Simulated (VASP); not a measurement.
# SnO2 in VASP: notebook, part 2 of 2

VASP 6.6.1. The steps go on from the part before.

### Step 3. Single point, PBE

This run uses another cell than the first one, of 83.76 Å³/atom, 1.012 times its volume.

Input file INCAR:

```
SYSTEM = SnO2
  PREC = Accurate
  ENCUT = 520
  EDIFF = 1E-6
  ISMEAR = -1
  SIGMA = 0.02
  LREAL = .False.
  LASPH = .True.
  NELM = 100
  ALGO = Normal
  ISIF = 2
  LWAVE = .False.
  LCHARG = .False.
  LDIPOL = .True.
  IDIPOL = 3
  DIPOL = 0.5 0.5 0.315
  GGA = PE
  NBANDS = 20
```

Input file KPOINTS:

```
regular mesh
0
Gamma
  12 12 1
  0 0 0
```

Input file POSCAR:

```
SnO2
1.0
    3.1889329045      0.0000000000      0.0000000000
   -1.5944664522      2.7616969063      0.0000000000
    0.0000000000      0.0000000000     28.5336526072
Sn O
1 2
Direct
    0.0000000000      0.0000000000      0.3154170314
    0.3333333333      0.6666666667      0.3501534818
    0.6666666667      0.3333333333      0.2806805809
```

Potentials or basis: VASP PAW PBE potentials, release 64 (Sn_d, O).

Command:

```bash
> cat potpaw_PBE.64/Sn_d/POTCAR potpaw_PBE.64/O/POTCAR > POTCAR
> mpirun -np 1 vasp_std > vasp.out
```

OUTCAR:

```text
SYSTEM = SnO2
   PREC = Accurate
   ENCUT = 520
   EDIFF = 1E-6
   ISMEAR = -1
   LREAL = .False.
   LASPH = .True.
   NELM = 100
   ISIF = 2
   GGA = PE

 ion  position               nearest neighbor table
   1  0.000  0.000  0.315-   2 2.09   2 2.09   2 2.09   3 2.09   3 2.09   3 2.09
   2  0.333  0.667  0.350-   1 2.09   1 2.09   1 2.09
   3  0.667  0.333  0.281-   1 2.09   1 2.09   1 2.09

  LATTYP: Found a hexagonal cell.
 ALAT       =     3.1889329045
 C/A-ratio  =     8.9477118088

  Lattice vectors:

 A1 = (   3.1889329045,   0.0000000000,   0.0000000000)
 A2 = (  -1.5944664522,   2.7616969063,   0.0000000000)
 A3 = (   0.0000000000,   0.0000000000,  28.5336526072)

Analysis of symmetry for initial positions (statically):
=====================================================================
 Subroutine PRICEL returns:
 Original cell was already a primitive cell.

 Routine SETGRP: Setting up the symmetry group for a
 hexagonal supercell.

 Subroutine GETGRP returns: Found 12 space group operations
 (whereof  6 operations were pure point group operations)
 out of a pool of 24 trial point group operations.

The static configuration has the point symmetry C_3v.
 The point group associated with its full space group is D_3d.

Analysis of symmetry for dynamics (positions and initial velocities):
=====================================================================
 Subroutine PRICEL returns:
 Original cell was already a primitive cell.

 Routine SETGRP: Setting up the symmetry group for a
 hexagonal supercell.

 Subroutine GETGRP returns: Found 12 space group operations
 (whereof  6 operations were pure point group operations)
 out of a pool of 24 trial point group operations.

The dynamic configuration has the point symmetry C_3v.
 The point group associated with its full space group is D_3d.

[... 115 lines left out ...]
  volume/ion in A,a.u.               =      83.76       565.27
  Fermi-wavevector in a.u.,A,eV,Ry     =   0.768552  1.452352  8.036574  0.590672
  Thomas-Fermi vector in A             =   1.869349
   LORBIT       =      0    0 simple, 1 ext, 2 COOP (PROOUT), +10 PAW based schemes
   GGA     = PE    functional components
   LHFCALC =     F    Hartree Fock is set to
   AEXX    =    0.0000 exact exchange contribution
   IVDW    =     0    specifies the selected vdW correction
   LEPSILON=     F    determine dielectric tensor
   LRPA    =     F    only Hartree local field effects (RPA)
 non-spin polarized calculation
  energy-cutoff  :      520.00
  volume of cell :      251.29
 maximum number of plane-waves:      6815
 NGX is ok and might be reduce to    24
   NGX = 11   NGY = 11   NGZ =107

 dipolmoment           0.000000      0.000000     -0.000006 electrons x Angstroem

 number of electron      25.9999994 magnetization

 dipolmoment           0.000000      0.000000      0.000004 electrons x Angstroem

 Free energy of the ion-electron system (eV)
  ---------------------------------------------------
  ext. energy  EPLUGINS =         0.00000000
  ---------------------------------------------------
  free energy    TOTEN  =       -18.14080518 eV

  energy without entropy =      -18.14080518  energy(sigma->0) =      -18.14080518

 E-fermi :  -5.8157     XC(G=0):  -2.0205

 val. band max:       -6.3272934749   @ k =   0.2500   0.2500   0.0000
 cond. band min:      -3.4778045449   @ k =   0.0000   0.0000   0.0000
 fundamental gap:      2.8494889300
 Fermi energy:        -5.8157347522

 k-point     1 :       0.0000    0.0000    0.0000
  band No.  band energies     occupation
      1     -26.2355      2.00000
      2     -25.9365      2.00000
      3     -25.9365      2.00000
      4     -25.7145      2.00000
      5     -25.7145      2.00000
      6     -24.2776      2.00000
[... 426 lines left out ...]
     19       6.5940      0.00000
     20       6.5941      0.00000

------------------------ aborting loop because EDIFF is reached ----------------------------------------

 vacuum level on the upper side and lower side of the slab       (xc-potential included)        -0.008        -0.008

  FORCE on cell =-STRESS in cart. coord.  units (eV):
  Direction    XX          YY          ZZ          XY          YZ          ZX
  --------------------------------------------------------------------------------------
  -------------------------------------------------------------------------------------
  Total        2.1721475      2.1721475      1.1224702      0.0000000      0.0000000     -0.0000000
  in kB       13.8490864     13.8490864      7.1565985      0.0000000      0.0000000     -0.0000000
  external PRESSURE =      11.6182571 kB  Pullay stress =       0.0000000 kB

 VOLUME and BASIS-vectors are now :
 -----------------------------------------------------------------------------
  energy-cutoff  :      520.00
  volume of cell :      251.29
      direct lattice vectors                 reciprocal lattice vectors
     3.188932905  0.000000000  0.000000000     0.313584522  0.181048108  0.000000000
    -1.594466452  2.761696906  0.000000000     0.000000000  0.362096216  0.000000000
     0.000000000  0.000000000 28.533652607     0.000000000  0.000000000  0.035046337

 POSITION                                       TOTAL-FORCE (eV/Angst)
 -----------------------------------------------------------------------------------
      0.00000      0.00000      9.00000         0.000000      0.000000      0.000000
     -0.00000      1.84113      9.99116        -0.000000     -0.000000      0.593584
      1.59447      0.92057      8.00884         0.000000      0.000000     -0.593584
 -----------------------------------------------------------------------------------
    total drift:                                0.000000     -0.000000      0.000027

  FREE ENERGIE OF THE ION-ELECTRON SYSTEM (eV)
  ---------------------------------------------------
  free  energy   TOTEN  =       -18.1408051751 eV

  energy  without entropy=      -18.1408051751  energy(sigma->0) =      -18.14080518

 vacuum level on the upper side and lower side of the slab         1.965         1.965
```

Run time: 81 s. Hardware: 1 thread of Intel Xeon 6975P-C (Granite Rapids), shared host; peak memory 0.37 GiB.

Results:

```
Free energy            : -18.1408 eV
Largest force          : 0.594 eV/Å
Band gap on the k mesh : 2.85 eV, indirect (least direct gap 3.50 eV)
```

Forces in eV/Å, atoms in the order of the input:
```
Sn   0.000  0.000  0.000
O    0.000  0.000  0.594
O    0.000  0.000 -0.594
```

Caveat: spin-orbit coupling is left out, which moves the levels of the heavy elements.
